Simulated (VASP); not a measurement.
# Al (Fd-3m) in VASP: relaxation of cell and atoms with PBE

Aim: the relaxation of cell and atoms of Al with PBE.

Everything below comes from runs of VASP 6.6.1. Logs are shortened: lines on timing, memory, paths and dates and some standing lists are left out, and cuts for length are marked.

**1. The cell of the first run**

Symmetry: Fd-3m, No. 227, cubic system. The conventional cell has a = 5.483 Å, b = 5.483 Å, c = 5.483 Å, α = 90.00°, β = 90.00°, γ = 90.00°. Within 3.1 Å of Al (site symmetry -43m) lie 4 Al at 2.37 Å.

This isn't the form of Al at room conditions, which is fcc.

**2. Relaxation of cell and atoms, PBE**

INCAR

```
SYSTEM = Al
PREC = Accurate
ENCUT = 500
EDIFF = 1E-7
ISMEAR = -1
SIGMA = 0.05
LREAL = .FALSE.
LASPH = .TRUE.
NELM = 120
ALGO = Normal
ISIF = 3
LWAVE = .FALSE.
LCHARG = .FALSE.
GGA = PE
IBRION = 2
NSW = 60
EDIFFG = -0.005
GGA_COMPAT = .FALSE.
NELMIN = 4
```

KPOINTS

```
regular mesh
0
G
  12 12 12
  0 0 0
```

POSCAR

```
Al
1.0
    0.0000000000      2.7415165562      2.7415165562
    2.7415165562      0.0000000000      2.7415165562
    2.7415165562      2.7415165562      0.0000000000
Al
2
Direct
   -0.1250000000     -0.1250000000     -0.1250000000
    0.1250000000      0.1250000000      0.1250000000
```

Potentials or basis: VASP PAW PBE potentials, release 64 (Al).

Launch:

```console
> cat potpaw_PBE.64/Al/POTCAR > POTCAR
> mpirun -np 1 vasp_std > vasp.out
```

OUTCAR:

```text
SYSTEM = Al
   PREC = Accurate
   ENCUT = 500
   EDIFF = 1E-7
   ISMEAR = -1
   LREAL = .FALSE.
   LASPH = .TRUE.
   NELM = 120
   ISIF = 3
   GGA = PE
   IBRION = 2
   NSW = 60
   EDIFFG = -0.005
   NELMIN = 4

 ion  position               nearest neighbor table
   1  0.875  0.875  0.875-   2 2.37   2 2.37   2 2.37   2 2.37
   2  0.125  0.125  0.125-   1 2.37   1 2.37   1 2.37   1 2.37

  LATTYP: Found a face centered cubic cell.
 ALAT       =     5.4830331124

  Lattice vectors:

 A1 = (   0.0000000000,   2.7415165562,   2.7415165562)
 A2 = (   2.7415165562,   0.0000000000,   2.7415165562)
 A3 = (   2.7415165562,   2.7415165562,   0.0000000000)

Analysis of symmetry for initial positions (statically):
=====================================================================
 Subroutine PRICEL returns:
 Original cell was already a primitive cell.

 Routine SETGRP: Setting up the symmetry group for a
 face centered cubic supercell.

 Subroutine GETGRP returns: Found 48 space group operations
 (whereof 12 operations were pure point group operations)
 out of a pool of 48 trial point group operations.

The static configuration has the point symmetry D_3d.
 The point group associated with its full space group is O_h .

Analysis of symmetry for dynamics (positions and initial velocities):
=====================================================================
 Subroutine PRICEL returns:
 Original cell was already a primitive cell.

 Routine SETGRP: Setting up the symmetry group for a
 face centered cubic supercell.

 Subroutine GETGRP returns: Found 48 space group operations
 (whereof 12 operations were pure point group operations)
 out of a pool of 48 trial point group operations.

The dynamic configuration has the point symmetry D_3d.
 The point group associated with its full space group is O_h .

 Subroutine INISYM returns: Found 48 space group operations
 (whereof 12 operations are pure point group operations),
 and found     1 'primitive' translations

----------------------------------------------------------------------------------------

                                     Primitive cell

  volume of cell :      41.2100

  direct lattice vectors                    reciprocal lattice vectors
     0.000000000  2.741516556  2.741516556    -0.182380806  0.182380806  0.182380806
     2.741516556  0.000000000  2.741516556     0.182380806 -0.182380806  0.182380806
     2.741516556  2.741516556  0.000000000     0.182380806  0.182380806 -0.182380806

  length of vectors
     3.877089895  3.877089895  3.877089895     0.315892823  0.315892823  0.315892823

  position of ions in fractional coordinates (direct lattice)
     0.875000000  0.875000000  0.875000000
     0.125000000  0.125000000  0.125000000

  ion indices of the primitive-cell ions
   primitive index   ion index
                 1           1
                 2           2

----------------------------------------------------------------------------------------

 KPOINTS: regular mesh

Automatic generation of k-mesh.
 Grid dimensions read from file:
 generate k-points for:   12   12   12

 Generating k-lattice:

  Cartesian coordinates                     Fractional coordinates (reciprocal lattice)
    -0.015198401  0.015198401  0.015198401     0.083333333  0.000000000  0.000000000
     0.015198401 -0.015198401  0.015198401     0.000000000  0.083333333  0.000000000
     0.015198401  0.015198401 -0.015198401     0.000000000  0.000000000  0.083333333

  Length of vectors
     0.026324402  0.026324402  0.026324402

  Shift w.r.t. Gamma in fractional coordinates (k-lattice)
     0.000000000  0.000000000  0.000000000

 Subroutine IBZKPT returns following result:
 ===========================================

 Found     72 irreducible k-points:

 Following reciprocal coordinates:
            Coordinates               Weight
  0.000000  0.000000  0.000000      1.000000
  0.083333  0.000000  0.000000      8.000000
  0.166667  0.000000  0.000000      8.000000
  0.250000  0.000000  0.000000      8.000000
  0.333333  0.000000  0.000000      8.000000
  0.416667  0.000000  0.000000      8.000000
[... 16 lines left out ...]
  0.500000  0.166667  0.000000     24.000000
 -0.416667  0.166667  0.000000     24.000000
 [... further k-points ...]
   k-points           NKPTS =     72   k-points in BZ     NKDIM =     72   number of bands    NBANDS=      7
   number of dos      NEDOS =    301   number of ions     NIONS =      2
   total plane-waves  NPLWV =  21952
   dimension x,y,z NGX =    28 NGY =   28 NGZ =   28
   dimension x,y,z NGXF=    56 NGYF=   56 NGZF=   56
   ions per type =               2
   NGX,Y,Z   is equivalent  to a cutoff of  12.01, 12.01, 12.01 a.u.
   NGXF,Y,Z  is equivalent  to a cutoff of  24.01, 24.01, 24.01 a.u.
 SYSTEM =  Al
   PREC   = accura    normal or accurate (medium, high low for compatibility)
   ISTART =      0    job   : 0-new  1-cont  2-samecut
   ICHARG =      2    charge: 1-file 2-atom 10-const
   ISPIN  =      1    spin polarized calculation?
   LNONCOLLINEAR =      F non collinear calculations
   LSORBIT =      F    spin-orbit coupling
   LASPH  =      T    aspherical Exc in radial PAW
   ENCUT  =  500.0 eV  36.75 Ry    6.06 a.u.   7.07  7.07  7.07*2*pi/ulx,y,z
   NELM   =    120;   NELMIN=  4; NELMDL= -5     # of ELM steps
   EDIFF  = 0.1E-06   stopping-criterion for ELM
   LREAL  =      F    real-space projection
   EDIFFG = -.5E-02   stopping-criterion for IOM
   NSW    =     60    number of steps for IOM
   IBRION =      2    ionic relax: 0-MD 1-quasi-New 2-CG
   NFREE  =      1    steps in history (QN), initial steepest desc. (CG)
   ISIF   =      3    stress and relaxation
   ISYM   =      2    0-nonsym 1-usesym 2-fastsym
   POTIM  = 0.5000    time-step for ionic-motion
   TEBEG  =    0.0;   TEEND  =   0.0 temperature during run
   PSTRESS=    0.0 pullay stress
   NELECT =       6.0000    total number of electrons
   NUPDOWN=      -1.0000    fix difference up-down
   EMIN   =  10.00;   EMAX   =-10.00  energy-range for DOS
   EFERMI =   0.00;   METHOD = LEGACY
   ISMEAR =    -1;   SIGMA  =   0.05  broadening in eV -4-tet -1-fermi 0-gaus
   EFERMI_NEDOS =   21; number of points for ismear=-14 and -15
   IALGO  =     38    algorithm
   IMIX   =      4    mixing-type and parameters
     AMIX     =   0.40;   BMIX     =  1.00
     AMIX_MAG =   1.60;   BMIX_MAG =  1.00
  volume/ion in A,a.u.               =      20.61       139.05
  Fermi-wavevector in a.u.,A,eV,Ry     =   0.861240  1.627508 10.091917  0.741735
  Thomas-Fermi vector in A             =   1.978865
   LORBIT       =      0    0 simple, 1 ext, 2 COOP (PROOUT), +10 PAW based schemes
   GGA     = PE    functional components
   LHFCALC =     F    Hartree Fock is set to
   AEXX    =    0.0000 exact exchange contribution
   IVDW    =     0    specifies the selected vdW correction
   LEPSILON=     F    determine dielectric tensor
   LRPA    =     F    only Hartree local field effects (RPA)
 conjugate gradient relaxation of ions
 non-spin polarized calculation
  energy-cutoff  :      500.00
  volume of cell :       41.21
 maximum number of plane-waves:      1063
   NGX = 15   NGY = 15   NGZ = 15

--------------------------------------- Ionic step        1  -------------------------------------------

 number of electron       6.0000000 magnetization

 Free energy of the ion-electron system (eV)
  ---------------------------------------------------
  ext. energy  EPLUGINS =         0.00000000
  ---------------------------------------------------
  free energy    TOTEN  =        -5.32047010 eV

  energy without entropy =       -5.30881063  energy(sigma->0) =       -5.31464037

 E-fermi :   4.9422     XC(G=0):  -9.1469

 val. band max:        4.9291202759   @ k =  -0.4167   0.3333   0.0000
 cond. band min:       4.9734737177   @ k =   0.4167   0.1667   0.0833
 fundamental gap:      0.0443534418
 Fermi energy:         4.9422250955

 k-point     1 :       0.0000    0.0000    0.0000
  band No.  band energies     occupation
      1      -4.3015      2.00000
      2       7.6350      0.00000
      3       7.6350      0.00000
      4       7.6350      0.00000
      5       9.4731      0.00000
      6       9.4731      0.00000
      7       9.4731      0.00000

 k-point     2 :       0.0833    0.0000    0.0000
  band No.  band energies     occupation
      1      -4.2047      2.00000
      2       6.7593      0.00000
      3       7.4525      0.00000
      4       7.4525      0.00000
      5       9.7373      0.00000
      6       9.7373      0.00000
      7       9.7713      0.00000
[... 314 lines left out ...]
 POSITION                                       TOTAL-FORCE (eV/Angst)
 -----------------------------------------------------------------------------------
      5.28404      5.28404      5.28404        -0.000000     -0.000000     -0.000000
      0.75486      0.75486      0.75486         0.000000      0.000000      0.000000
 -----------------------------------------------------------------------------------
    total drift:                               -0.000000     -0.000000     -0.000000

  FREE ENERGIE OF THE ION-ELECTRON SYSTEM (eV)
  ---------------------------------------------------
  free  energy   TOTEN  =        -6.0044661956 eV

  energy  without entropy=       -5.9901557393  energy(sigma->0) =       -5.99731097

--------------------------------------- Ionic step        4  -------------------------------------------

 number of electron       6.0000000 magnetization

 Free energy of the ion-electron system (eV)
  ---------------------------------------------------
  ext. energy  EPLUGINS =         0.00000000
  ---------------------------------------------------
  free energy    TOTEN  =        -6.00464238 eV

  energy without entropy =       -5.99034150  energy(sigma->0) =       -5.99749194

 E-fermi :   2.7502     XC(G=0):  -8.1263

 val. band max:        2.7476637758   @ k =   0.3333   0.3333   0.0000
 cond. band min:       2.7724726344   @ k =  -0.4167   0.3333   0.0000
 fundamental gap:      0.0248088586
 Fermi energy:         2.7502020167

 k-point     1 :       0.0000    0.0000    0.0000
  band No.  band energies     occupation
      1      -5.0719      2.00000
      2       4.8689      0.00000
      3       4.8689      0.00000
      4       4.8689      0.00000
      5       6.7173      0.00000
      6       6.7173      0.00000
      7       6.7173      0.00000

 k-point     2 :       0.0833    0.0000    0.0000
  band No.  band energies     occupation
      1      -4.9957      2.00000
      2       4.1330      0.00000
      3       4.7366      0.00000
      4       4.7366      0.00000
      5       6.8083      0.00000
      6       6.9086      0.00000
      7       6.9086      0.00000
[... 242 lines left out ...]
 POSITION                                       TOTAL-FORCE (eV/Angst)
 -----------------------------------------------------------------------------------
      5.29391      5.29391      5.29391        -0.000000     -0.000000     -0.000000
      0.75627      0.75627      0.75627         0.000000      0.000000      0.000000
 -----------------------------------------------------------------------------------
    total drift:                               -0.000000     -0.000000     -0.000000

  FREE ENERGIE OF THE ION-ELECTRON SYSTEM (eV)
  ---------------------------------------------------
  free  energy   TOTEN  =        -6.0046423756 eV

  energy  without entropy=       -5.9903414989  energy(sigma->0) =       -5.99749194

 reached required accuracy - stopping structural energy minimisation
```

Wall time 41 s (1 thread of Intel Xeon 8481C, shared host); peak memory 0.16 GiB.

Results:

```yaml
Free_energy: -6.0046 eV
Relaxed_volume: 27.68 Å³/atom
Relaxed_cell: a = 4.278 Å, b = 4.278 Å, c = 4.278 Å, α = 60.00°, β = 60.00°, γ = 60.00°
Space_group_after_relaxing_to_0.1_Å: Fd-3m (No. 227)
Energy_gained_by_relaxing: 342.1 meV/atom
Ionic_steps: 4
Pressure_after_relaxing: 0.0 GPa
Band_gap_on_the_k_mesh: zero (bands 3 and 4 overlap by 3.47 eV)
```

The path:
```
step  energy change (eV)  largest force (eV/Å)  pressure (GPa)  volume (Å³)
   1              0.0000                0.0000           19.78        41.21
   2             -0.6670                0.0000           -1.76        58.32
   3             -0.6840                0.0000            0.20        55.06
   4             -0.6842                0.0000           -0.01        55.37
```

Final structure:
```xyz
2
Lattice="0.0000 3.0251 3.0251 3.0251 0.0000 3.0251 3.0251 3.0251 0.0000" Properties=species:S:1:pos:R:3 pbc="T T T"
Al    5.2939    5.2939    5.2939
Al    0.7563    0.7563    0.7563
```

Caveat: the volume moved by over 15 % at a fixed basis, so the end points are rough.

The gap in the log of VASP goes by the Fermi energy; the results here count the filled bands.